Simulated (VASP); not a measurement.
# LiNbO3 (R-3c) in VASP: further runs, part 2 of 2

VASP 6.6.1. The steps go on from the part before.

### 5 Single point, r2SCAN

This run uses another cell than the first one, of 10.62 Å³/atom.

Input file POSCAR:

```
LiNbO3
1.0
    2.5922312680      1.4966254204      4.5630037653
   -2.5922312680      1.4966254204      4.5630037653
    0.0000000000     -2.9932508408      4.5630037653
Li Nb O
2 2 6
Direct
    0.2500000000      0.2500000000      0.2500000000
    0.7500000000      0.7500000000      0.7500000000
    0.5000000000      0.5000000000      0.5000000000
    0.0000000000      0.0000000000      0.0000000000
    0.1284580543      0.3715419457      0.7500000000
    0.3715419457      0.7500000000      0.1284580543
    0.8715419457      0.6284580543      0.2500000000
    0.2500000000      0.8715419457      0.6284580543
    0.6284580543      0.2500000000      0.8715419457
    0.7500000000      0.1284580543      0.3715419457
```

Input file INCAR.step1:

```
SYSTEM = LiNbO3
  PREC = Accurate
  ENCUT = 520
  ISMEAR = -1
  SIGMA = 0.02
  LREAL = .False.
  LASPH = .True.
  NELM = 60
  NBANDS = 45
  GGA = PE
  ALGO = Normal
  EDIFF = 1E-4
  LWAVE = .True.
  LCHARG = .False.
```

Input file INCAR.step2:

```
SYSTEM = LiNbO3
  PREC = Accurate
  ENCUT = 520
  EDIFF = 1E-6
  ISMEAR = -1
  SIGMA = 0.02
  LREAL = .False.
  LASPH = .True.
  NELM = 60
  ALGO = Normal
  ISIF = 2
  LWAVE = .False.
  LCHARG = .True.
  METAGGA = R2SCAN
  LMIXTAU = .True.
  LELF = .True.
  LVHAR = .True.
  NBANDS = 45
  ISTART = 1
```

Input file KPOINTS:

```
Automatic mesh
0
Gamma
  6 6 6
  0 0 0
```

Potentials or basis: VASP PAW PBE potentials, release 64 (Li_sv, Nb_sv, O).

Run with:

```bash
> cat potpaw_PBE.64/Li_sv/POTCAR potpaw_PBE.64/Nb_sv/POTCAR potpaw_PBE.64/O/POTCAR > POTCAR
> cp INCAR.step1 INCAR
> mpirun -np 1 vasp_std > vasp.out
> cp INCAR.step2 INCAR
> mpirun -np 1 vasp_std > vasp.out
```

OUTCAR:

```text
SYSTEM = LiNbO3
   PREC = Accurate
   ENCUT = 520
   EDIFF = 1E-6
   ISMEAR = -1
   LREAL = .False.
   LASPH = .True.
   NELM = 60
   ISIF = 2
   METAGGA = R2SCAN
   ISTART = 1

 ion  position               nearest neighbor table
   1  0.250  0.250  0.250-   7 1.96   8 1.96   9 1.96
   2  0.750  0.750  0.750-   5 1.96   6 1.96  10 1.96
   3  0.500  0.500  0.500-   8 1.98  10 1.98   9 1.98   6 1.98   7 1.98   5 1.98
   4  0.000  0.000  0.000-   6 1.98   9 1.98   8 1.98  10 1.98   7 1.98   5 1.98
   5  0.128  0.372  0.750-   2 1.96   3 1.98   4 1.98
   6  0.372  0.750  0.128-   2 1.96   4 1.98   3 1.98
   7  0.872  0.628  0.250-   1 1.96   3 1.98   4 1.98
   8  0.250  0.872  0.628-   1 1.96   3 1.98   4 1.98
   9  0.628  0.250  0.872-   1 1.96   4 1.98   3 1.98
  10  0.750  0.128  0.372-   2 1.96   3 1.98   4 1.98

  LATTYP: Found a trigonal (rhomboedric) cell.
 ALAT       =     5.4571562153
 COS(alpha) =     0.5487214270

  Lattice vectors:

 A1 = (   2.5922312680,   1.4966254204,   4.5630037653)
 A2 = (  -2.5922312680,   1.4966254204,   4.5630037653)
 A3 = (   0.0000000000,  -2.9932508408,   4.5630037653)
[... 203 lines left out ...]
      2     -52.7994      2.00000
      3     -40.7403      2.00000
      4     -40.7385      2.00000
      5     -28.3267      2.00000
      6     -28.3267      2.00000
[... 1141 lines left out ...]
     44      13.9877      0.00000
     45      14.3200      0.00000

 [... further k-points ...]

------------------------ aborting loop because EDIFF is reached ----------------------------------------

  FORCE on cell =-STRESS in cart. coord.  units (eV):
  Direction    XX          YY          ZZ          XY          YZ          ZX
  --------------------------------------------------------------------------------------
  -------------------------------------------------------------------------------------
  Total       -0.0432013     -0.0432013     -0.1139511      0.0000000     -0.0000000      0.0000000
  in kB       -0.6516563     -0.6516563     -1.7188586      0.0000000     -0.0000000      0.0000000
  external PRESSURE =      -1.0073904 kB  Pullay stress =       0.0000000 kB

 VOLUME and BASIS-vectors are now :
 -----------------------------------------------------------------------------
  energy-cutoff  :      520.00
  volume of cell :      106.22
      direct lattice vectors                 reciprocal lattice vectors
     2.592231268  1.496625420  4.563003765     0.192884025  0.111361644  0.073051295
    -2.592231268  1.496625420  4.563003765    -0.192884025  0.111361644  0.073051295
     0.000000000 -2.993250841  4.563003765     0.000000000 -0.222723287  0.073051295

 POSITION                                       TOTAL-FORCE (eV/Angst)
 -----------------------------------------------------------------------------------
      0.00000      0.00000      3.42225         0.000000      0.000000     -0.000000
      0.00000      0.00000     10.26676        -0.000000      0.000000     -0.000000
      0.00000      0.00000      6.84451        -0.000000      0.000000     -0.000000
      0.00000      0.00000      0.00000         0.000000      0.000000     -0.000000
     -0.63013     -1.49663      5.70375         0.004761     -0.000000      0.000000
     -0.98105      1.29402      5.70375        -0.002380     -0.004123     -0.000000
      0.63013      1.49663      7.98526        -0.004761     -0.000000      0.000000
     -1.61118     -0.20260      7.98526         0.002380     -0.004123     -0.000000
      0.98105     -1.29402      7.98526         0.002380      0.004123     -0.000000
      1.61118      0.20260      5.70375        -0.002380      0.004123     -0.000000
 -----------------------------------------------------------------------------------
    total drift:                                0.000000      0.000000     -0.000000

  FREE ENERGIE OF THE ION-ELECTRON SYSTEM (eV)
  ---------------------------------------------------
  free  energy   TOTEN  =      -118.3085635894 eV

  energy  without entropy=     -118.3085635894  energy(sigma->0) =     -118.30856359
```

OUTCAR.step1:

```text
SYSTEM = LiNbO3
   PREC = Accurate
   ENCUT = 520
   ISMEAR = -1
   LREAL = .False.
   LASPH = .True.
[... 1407 lines left out ...]
     -1.61118     -0.20260      7.98526        -0.033229      0.057554      0.000000
      0.98105     -1.29402      7.98526        -0.033229     -0.057554      0.000000
      1.61118      0.20260      5.70375         0.033229     -0.057554      0.000000
 -----------------------------------------------------------------------------------
    total drift:                                0.000000      0.000000     -0.000000

  FREE ENERGIE OF THE ION-ELECTRON SYSTEM (eV)
  ---------------------------------------------------
  free  energy   TOTEN  =       -79.7179679333 eV

  energy  without entropy=      -79.7179679333  energy(sigma->0) =      -79.71796793
```

It took 21 min on 1 thread of AMD EPYC 7R43 (Zen 3), shared host; peak memory 0.32 GiB.

Results:

```yaml
Free_energy: -118.3086 eV
Largest_force: 0.005 eV/Å
Band_gap_on_the_k_mesh: 2.96 eV (least direct gap 3.08 eV)
```

Forces in eV/Å, atoms in the order of the input:
```
Li   0.000  0.000  0.000
Li   0.000  0.000  0.000
Nb   0.000  0.000  0.000
Nb   0.000  0.000  0.000
O    0.005  0.000  0.000
O   -0.002 -0.004  0.000
O   -0.005  0.000  0.000
O    0.002 -0.004  0.000
O    0.002  0.004  0.000
O   -0.002  0.004  0.000
```

Caveat: the cutoff is under 1.25 times the usual one of these potentials, so pressure, stress and relaxed cells hold a basis-set (Pulay) error; the PAW data sets were made with another functional, which shifts forces and pressure a little.

### 6 Summary

| level | cell | gap on the mesh (eV) | largest force (eV/Å) |
| --- | --- | --- | --- |
| PBEsol | a = 5.445 Å, angles 56.8°, 10 atoms, atomic positions A | 2.54 | 0.02 |
| PBE | a = 5.457 Å, angles 56.7°, 10 atoms, atomic positions B | 2.57 | 0.06 |
| PBE | a = 5.499 Å, angles 56.7°, 10 atoms, atomic positions C | 2.49 | 0.02 |
| r2SCAN | a = 5.457 Å, angles 56.7°, 10 atoms, atomic positions B | 2.96 | - |

Alike in all rows: task single point; potentials or basis VASP PAW PBE potentials, release 64 (Li_sv, Nb_sv, O); no spin polarisation; k mesh 6 × 6 × 6; cutoff (eV) 520; smearing fermi-dirac 0.02 eV.

Caveats: the cutoff is under 1.25 times the usual one of these potentials, so pressure, stress and relaxed cells hold a basis-set (Pulay) error; the PAW data sets were made with another functional, which shifts forces and pressure a little (at least some runs).

Total energies depend on the potentials used, so only differences within one code and one set of settings carry meaning.
